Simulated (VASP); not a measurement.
# ZrO2 (Fm-3m) in VASP: single point with HSE06

Aim: the single point of ZrO2 with HSE06.

All numbers are computed with VASP 6.6.1; they aren't measurements. Logs are shortened: lines on timing, memory, paths and dates and some standing lists are left out, and cuts for length are marked.

### 1 The cell of the first run

The structure is cubic, space group Fm-3m (No. 225). Conventional cell: a = 5.116 Å, b = 5.116 Å, c = 5.116 Å, α = 90.00°, β = 90.00°, γ = 90.00°. Within 2.9 Å of Zr (site symmetry m-3m) lie 8 O at 2.22 Å. Within 2.9 Å of O (site symmetry -43m) lie 4 Zr at 2.22 Å and 6 O at 2.56 Å.

### 2 Single point, HSE06

Input file POSCAR:

```
ZrO2
1.0
    0.0000000000      2.5578981845      2.5578981845
    2.5578981845      0.0000000000      2.5578981845
    2.5578981845      2.5578981845      0.0000000000
Zr O
1 2
Direct
    0.0000000000      0.0000000000      0.0000000000
    0.2500000000      0.2500000000      0.2500000000
    0.7500000000      0.7500000000      0.7500000000
```

Input file INCAR.step1:

```
PREC = Accurate ; ENCUT = 520
EDIFF = 1E-5 ; ISMEAR = 0
SIGMA = 0.02 ; LREAL = False
LASPH = True ; NELM = 120
ALGO = Normal ; ISIF = 2
LWAVE = True ; GGA = PE
NBANDS = 19 ; GGA_COMPAT = False
```

Input file INCAR.step2:

```
PREC = Accurate ; ENCUT = 520
EDIFF = 1E-6 ; ISMEAR = 0
SIGMA = 0.02 ; LREAL = False
LASPH = True ; NELM = 120
ALGO = Normal ; ISIF = 2
LWAVE = False ; LCHARG = True
GGA = PE ; LHFCALC = True
HFSCREEN = 0.2079 ; PRECFOCK = Normal
LELF = True ; LVHAR = True
ISTART = 1 ; NBANDS = 19
GGA_COMPAT = False
```

Input file KPOINTS:

```
regular mesh
0
Gamma
  6 6 6
```

Potentials or basis: VASP PAW PBE potentials, release 64 (Zr_sv, O).

The run is started by

```sh
$ cat potpaw_PBE.64/Zr_sv/POTCAR potpaw_PBE.64/O/POTCAR > POTCAR
$ cp INCAR.step1 INCAR
$ mpirun -np 1 vasp_std > vasp.out
$ cp INCAR.step2 INCAR
$ mpirun -np 1 vasp_std > vasp.out
```

OUTCAR:

```text
PREC = Accurate
   ENCUT = 520
   EDIFF = 1E-6
   ISMEAR = 0
   LREAL = False
   LASPH = True
   NELM = 120
   ISIF = 2
   GGA = PE
   LHFCALC = True
   HFSCREEN = 0.2079
   PRECFOCK = Normal
   ISTART = 1

 ion  position               nearest neighbor table
   1  0.000  0.000  0.000-   3 2.22   3 2.22   3 2.22   2 2.22   3 2.22   2 2.22   2 2.22   2 2.22

   2  0.250  0.250  0.250-   1 2.22   1 2.22   1 2.22   1 2.22
   3  0.750  0.750  0.750-   1 2.22   1 2.22   1 2.22   1 2.22

  LATTYP: Found a face centered cubic cell.
 ALAT       =     5.1157963690

  Lattice vectors:

 A1 = (   0.0000000000,   2.5578981845,   2.5578981845)
 A2 = (   2.5578981845,   0.0000000000,   2.5578981845)
 A3 = (   2.5578981845,   2.5578981845,   0.0000000000)

Analysis of symmetry for initial positions (statically):
=====================================================================
 Subroutine PRICEL returns:
 Original cell was already a primitive cell.

 Routine SETGRP: Setting up the symmetry group for a
 face centered cubic supercell.

 Subroutine GETGRP returns: Found 48 space group operations
 (whereof 48 operations were pure point group operations)
 out of a pool of 48 trial point group operations.

The static configuration has the point symmetry O_h .

Analysis of symmetry for dynamics (positions and initial velocities):
=====================================================================
 Subroutine PRICEL returns:
 Original cell was already a primitive cell.

 Routine SETGRP: Setting up the symmetry group for a
 face centered cubic supercell.

 Subroutine GETGRP returns: Found 48 space group operations
 (whereof 48 operations were pure point group operations)
 out of a pool of 48 trial point group operations.

The dynamic configuration has the point symmetry O_h .

 Subroutine INISYM returns: Found 48 space group operations
 (whereof 48 operations are pure point group operations),
 and found     1 'primitive' translations

----------------------------------------------------------------------------------------

                                     Primitive cell

  volume of cell :      33.4719

  direct lattice vectors                    reciprocal lattice vectors
     0.000000000  2.557898184  2.557898184    -0.195472988  0.195472988  0.195472988
     2.557898184  0.000000000  2.557898184     0.195472988 -0.195472988  0.195472988
     2.557898184  2.557898184  0.000000000     0.195472988  0.195472988 -0.195472988

  length of vectors
     3.617414304  3.617414304  3.617414304     0.338569146  0.338569146  0.338569146

  position of ions in fractional coordinates (direct lattice)
     0.000000000  0.000000000  0.000000000
     0.250000000  0.250000000  0.250000000
     0.750000000  0.750000000  0.750000000

  ion indices of the primitive-cell ions
   primitive index   ion index
                 1           1
                 2           2
                 3           3

----------------------------------------------------------------------------------------

 KPOINTS: regular mesh

Automatic generation of k-mesh.
 Grid dimensions read from file:
 generate k-points for:    6    6    6

 Generating k-lattice:

  Cartesian coordinates                     Fractional coordinates (reciprocal lattice)
    -0.032578831  0.032578831  0.032578831     0.166666667  0.000000000  0.000000000
     0.032578831 -0.032578831  0.032578831     0.000000000  0.166666667  0.000000000
     0.032578831  0.032578831 -0.032578831     0.000000000  0.000000000  0.166666667

  Length of vectors
     0.056428191  0.056428191  0.056428191

  Shift w.r.t. Gamma in fractional coordinates (k-lattice)
     0.000000000  0.000000000  0.000000000

 Subroutine IBZKPT returns following result:
 ===========================================

 Found     16 irreducible k-points:

 Following reciprocal coordinates:
            Coordinates               Weight
  0.000000  0.000000  0.000000      1.000000
  0.166667  0.000000  0.000000      8.000000
  0.333333  0.000000  0.000000      8.000000
  0.500000  0.000000  0.000000      4.000000
  0.166667  0.166667  0.000000      6.000000
  0.333333  0.166667  0.000000     24.000000
[... 8 lines left out ...]
 -0.333333  0.333333  0.166667     24.000000
 -0.333333  0.500000  0.166667     12.000000
   k-points           NKPTS =     16   k-points in BZ     NKDIM =    216   number of bands    NBANDS=     19
   number of dos      NEDOS =    301   number of ions     NIONS =      3
   total plane-waves  NPLWV =  21952
   dimension x,y,z NGX =    28 NGY =   28 NGZ =   28
   dimension x,y,z NGXF=    56 NGYF=   56 NGZF=   56
   ions per type =               1   2
   NGX,Y,Z   is equivalent  to a cutoff of  12.87, 12.87, 12.87 a.u.
   NGXF,Y,Z  is equivalent  to a cutoff of  25.74, 25.74, 25.74 a.u.
 SYSTEM =  unknown system
   PREC   = accura    normal or accurate (medium, high low for compatibility)
   ISTART =      1    job   : 0-new  1-cont  2-samecut
   ICHARG =      0    charge: 1-file 2-atom 10-const
   ISPIN  =      1    spin polarized calculation?
   LNONCOLLINEAR =      F non collinear calculations
   LSORBIT =      F    spin-orbit coupling
   LASPH  =      T    aspherical Exc in radial PAW
   ENCUT  =  520.0 eV  38.22 Ry    6.18 a.u.   6.73  6.73  6.73*2*pi/ulx,y,z
   NELM   =    120;   NELMIN=  2; NELMDL=  0     # of ELM steps
   EDIFF  = 0.1E-05   stopping-criterion for ELM
   LREAL  =      F    real-space projection
   EDIFFG = 0.1E-04   stopping-criterion for IOM
   NSW    =      0    number of steps for IOM
   IBRION =     -1    ionic relax: 0-MD 1-quasi-New 2-CG
   NFREE  =      0    steps in history (QN), initial steepest desc. (CG)
   ISIF   =      2    stress and relaxation
   ISYM   =      3    0-nonsym 1-usesym 2-fastsym
   POTIM  = 0.5000    time-step for ionic-motion
   TEBEG  =    0.0;   TEEND  =   0.0 temperature during run
   PSTRESS=    0.0 pullay stress
   NELECT =      24.0000    total number of electrons
   NUPDOWN=      -1.0000    fix difference up-down
   EMIN   =  10.00;   EMAX   =-10.00  energy-range for DOS
   EFERMI =   0.00;   METHOD = LEGACY
   ISMEAR =     0;   SIGMA  =   0.02  broadening in eV -4-tet -1-fermi 0-gaus
   EFERMI_NEDOS =   21; number of points for ismear=-14 and -15
   IALGO  =     38    algorithm
   IMIX   =      1    mixing-type and parameters
     AMIX     =   0.40;   BMIX     =  1.00
     AMIX_MAG =   1.60;   BMIX_MAG =  1.00
  volume/ion in A,a.u.               =      11.16        75.29
  Fermi-wavevector in a.u.,A,eV,Ry     =   1.465273  2.768965 29.212063  2.147026
  Thomas-Fermi vector in A             =   2.581150
   LORBIT       =      0    0 simple, 1 ext, 2 COOP (PROOUT), +10 PAW based schemes
   GGA     = PE    functional components
   LHFCALC =     T    Hartree Fock is set to
   PRECFOCK=normal    Normal, Fast or Accurate (Low or Medium for compatibility)
   ENCUT4O =  -1.0   cutoff for four orbital integrals eV
   NKREDX  =     1    reduce k-point grid by
   NKREDY  =     1    reduce k-point grid by
   NKREDZ  =     1    reduce k-point grid by
   AEXX    =    0.2500 exact exchange contribution
   HFSCREEN=    0.2079 screening length (either q_TF or 0.3 A-1)
   HFSCREENC=   0.2079 screening length for correlation (either q_TF or 0.3 A-1)
   ENCUTFOCK=  -1.0 apply spherical cutoff to Coloumb kernel
   IVDW    =     0    specifies the selected vdW correction
   LEPSILON=     F    determine dielectric tensor
   LRPA    =     F    only Hartree local field effects (RPA)
 non-spin polarized calculation
 Gauss-broadening in eV      SIGMA  =   0.02
  energy-cutoff  :      520.00
  volume of cell :       33.47
 maximum number of plane-waves:       934
  NGX = 24; NGY = 24; NGZ = 24

 number of electron      23.9999992 magnetization

 Free energy of the ion-electron system (eV)
  ---------------------------------------------------
  ext. energy  EPLUGINS =         0.00000000
  ---------------------------------------------------
  free energy    TOTEN  =       -34.55790859 eV

  energy without entropy =      -34.55790859  energy(sigma->0) =      -34.55790859

 E-fermi :   6.1543     XC(G=0):  -9.5913

 val. band max:        6.0641741523   @ k =   0.5000   0.5000   0.0000
 cond. band min:      10.9813289015   @ k =   0.0000   0.0000   0.0000
 fundamental gap:      4.9171547493
 Fermi energy:         6.1543452616

 k-point     1 :       0.0000    0.0000    0.0000
  band No.  band energies     occupation
      1     -44.9760      2.00000
      2     -21.3672      2.00000
      3     -21.3672      2.00000
      4     -21.3672      2.00000
      5     -13.7649      2.00000
      6     -11.1109      2.00000
[... 11 lines left out ...]
     18      17.1798      0.00000
     19      21.9958      0.00000

 k-point     2 :       0.1667    0.0000    0.0000
  band No.  band energies     occupation
      1     -44.9641      2.00000
      2     -21.5783      2.00000
      3     -21.3872      2.00000
      4     -21.3872      2.00000
      5     -13.3743      2.00000
      6     -11.3692      2.00000
[... 11 lines left out ...]
     18      16.7690      0.00000
     19      21.5095      0.00000

 k-point     3 :       0.3333    0.0000    0.0000
  band No.  band energies     occupation
      1     -44.9400      2.00000
      2     -21.9565      2.00000
      3     -21.4268      2.00000
      4     -21.4268      2.00000
      5     -12.8091      2.00000
      6     -11.5954      2.00000
[... 11 lines left out ...]
     18      17.1384      0.00000
     19      20.9928      0.00000

 k-point     4 :       0.5000    0.0000    0.0000
  band No.  band energies     occupation
      1     -44.9279      2.00000
      2     -22.1286      2.00000
      3     -21.4465      2.00000
      4     -21.4464      2.00000
      5     -12.7598      2.00000
      6     -11.4380      2.00000
[... 231 lines left out ...]
     18      18.5213      0.00000
     19      22.4647      0.00000

 k-point    15 :      -0.3333    0.3333    0.1667
  band No.  band energies     occupation
      1     -44.9159      2.00000
      2     -21.9652      2.00000
      3     -21.7857      2.00000
      4     -21.5219      2.00000
      5     -12.1273      2.00000
      6     -11.8011      2.00000
[... 11 lines left out ...]
     18      19.1299      0.00000
     19      22.8509      0.00000

 k-point    16 :      -0.3333    0.5000    0.1667
  band No.  band energies     occupation
      1     -44.9119      2.00000
      2     -22.0441      2.00000
      3     -21.7310      2.00000
      4     -21.5652      2.00000
      5     -12.1332      2.00000
      6     -11.7126      2.00000
[... 11 lines left out ...]
     18      20.2748      0.00000
     19      22.5813      0.00000

------------------------ aborting loop because EDIFF is reached ----------------------------------------

  FORCE on cell =-STRESS in cart. coord.  units (eV):
  Direction    XX          YY          ZZ          XY          YZ          ZX
  --------------------------------------------------------------------------------------
  -------------------------------------------------------------------------------------
  Total       -1.3193541     -1.3193541     -1.3193541      0.0000000     -0.0000000     -0.0000000
  in kB      -63.1527409    -63.1527409    -63.1527409      0.0000000     -0.0000000     -0.0000000
  external PRESSURE =     -63.1527409 kB  Pullay stress =       0.0000000 kB

 VOLUME and BASIS-vectors are now :
 -----------------------------------------------------------------------------
  energy-cutoff  :      520.00
  volume of cell :       33.47
      direct lattice vectors                 reciprocal lattice vectors
     0.000000000  2.557898184  2.557898184    -0.195472988  0.195472988  0.195472988
     2.557898184  0.000000000  2.557898184     0.195472988 -0.195472988  0.195472988
     2.557898184  2.557898184  0.000000000     0.195472988  0.195472988 -0.195472988

 POSITION                                       TOTAL-FORCE (eV/Angst)
 -----------------------------------------------------------------------------------
      0.00000      0.00000      0.00000        -0.000000      0.000000      0.000000
      1.27895      1.27895      1.27895         0.000000     -0.000000      0.000000
      3.83685      3.83685      3.83685        -0.000000      0.000000     -0.000000
 -----------------------------------------------------------------------------------
    total drift:                                0.000000      0.000000      0.000000

  FREE ENERGIE OF THE ION-ELECTRON SYSTEM (eV)
  ---------------------------------------------------
  free  energy   TOTEN  =       -34.5579085947 eV

  energy  without entropy=      -34.5579085947  energy(sigma->0) =      -34.55790859
```

Wall time 1.6 h (1 thread of Oxide Virtual Turin-like, shared host); peak memory 0.26 GiB.

What came out:

```
Free energy            : -34.5579 eV
Pressure               : -6.3 GPa
Band gap on the k mesh : 4.92 eV (least direct gap 5.30 eV)
```

Caveat: the cell stands under tension; the PAW data sets were made with another functional, which shifts forces and pressure a little.
